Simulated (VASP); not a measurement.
SnC3: single point with HSE06

The system is SnC3.

```xyz
4
Lattice="3.1505 0.0000 0.0000 0.0000 2.9789 0.0000 0.0000 0.0000 4.6435" Properties=species:S:1:pos:R:3 pbc="T T T"
C     1.5752    0.0000    3.7915
C     1.5752    1.4894   -0.0143
C     0.0000    1.4894    0.8466
Sn    0.0000    0.0000    2.3416
```

This cell differs from its parent crystal: uniaxial x strain +5.8%.

```
Program                            : VASP 6.6.1
Task                               : single point
Functional                         : HSE06
Potentials or basis                : VASP PAW PBE potentials, release 64 (C, Sn_d)
Cutoff                             : 520 eV
k mesh                             : 6 × 6 × 4
Occupations                        : fermi-dirac, width 0.02 eV
Spin                               : no spin polarisation
Dipole correction                  : no
Grid for exact exchange (PRECFOCK) : Normal
Further INCAR settings             : ALGO = Normal; EDIFF = 1e-06; NBANDS = 21
Share of exact exchange            : 0.25
Screening parameter                : 0.2079 1/Å
```

The pressure is -12.8 GPa, the largest force is 0.034 eV/Å and the band gap on the k mesh is 0.43 eV (least direct gap 0.73 eV).

Forces in eV/Å, atoms in the order of the input:
```
C    0.000  0.000 -0.009
C    0.000  0.000  0.017
C    0.000  0.000  0.026
Sn   0.000  0.000 -0.034
```

Stress tensor (GPa, compression positive):
```
-22.79   0.00   0.00
  0.00  -5.32   0.00
  0.00   0.00 -10.39
```

Levels at points of the mesh, in eV from the valence-band top:
```
           k point  band 9  band 10  band 11  band 12  band 13  band 14  band 15  band 16  band 17  band 18
(0.00, 0.00, 0.00)   -6.68    -6.42    -1.49    -0.41     0.00     0.73     1.85     3.47     4.89     6.06
(0.50, 0.00, 0.00)   -7.52    -7.43    -6.53    -5.57    -0.69     2.92     4.57     5.26     7.62     8.02
(0.00, 0.50, 0.00)   -7.57    -6.94    -6.48    -5.19    -1.49     1.96     4.02     5.12     6.60     7.49
(0.50, 0.50, 0.00)   -8.60    -6.85    -5.79    -5.62    -3.92     1.16     1.85     2.80     3.28    10.01
(0.00, 0.00, 0.50)   -6.21    -6.12    -5.78    -1.96    -0.99     1.13     2.53     5.10     5.66     7.36
(0.50, 0.00, 0.50)  -11.10    -5.56    -3.25    -2.65    -0.49     1.25     3.13     3.92     7.26     7.98
(0.00, 0.50, 0.50)  -10.53    -5.19    -3.59    -3.10    -1.30     0.43     3.53     3.93     6.20     8.15
(0.50, 0.50, 0.50)   -7.34    -7.21    -6.94    -6.86    -6.52     4.63     5.08     5.91     6.85     7.10
```

It took 43 min on 4 MPI ranks on Oxide Virtual Turin-like Processor, with other jobs on the host, peak memory 0.28 GiB a rank.

Caveat: the cell differs from its parent crystal (uniaxial x strain +5.8%); the stress differs along the axes, from -23 to -5 GPa; the PAW data sets were made with another functional, which shifts forces and pressure a little; spin-orbit coupling is left out, which moves the levels of the heavy elements. A k mesh can miss the band edges.
